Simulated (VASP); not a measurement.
Crystal: BaO.

```
CELL_PARAMETERS angstrom
0.00000 2.75000 2.75000
2.75000 0.00000 2.75000
2.75000 2.75000 0.00000
ATOMIC_POSITIONS crystal
Ba 0.00000 0.00000 0.00000
O 0.50000 0.50000 0.50000
```

Base run:

```yaml
Program: VASP 6.6.1
Functional: PBEsol
Potentials_or_basis: VASP PAW PBE potentials, release 64 (Ba_sv, O)
Cutoff: 600 eV
k_mesh: 6 × 6 × 6
Occupations: fermi-dirac, width 0.05 eV
Spin: no spin polarisation
```

Its results: band gap on the k mesh 1.79 eV, direct; pressure 1.4 GPa.

Q: The run is repeated on the same cell with these changes: functional from PBEsol to PBE. What comes out?

A: Band gap on the k mesh 1.90 eV, direct; pressure 4.8 GPa.

PBE binds less tightly than PBEsol, so the same cell stands under more pressure.

Caveats: spin-orbit coupling is left out, which moves the levels of the heavy elements; the PAW data sets were made with another functional, which shifts forces and pressure a little (some runs).

A k mesh can miss the band edges.

Wall-clock times with 2 atoms in the input: PBEsol single point, 16 s on one MPI rank of Intel Xeon 8259CL; PBE single point, 22 s on one MPI rank of Intel Xeon 6455B. Launch command: `mpirun -np 1 vasp_std > vasp.out`. Each time covers all that its run computed. The hosts were shared with other jobs.
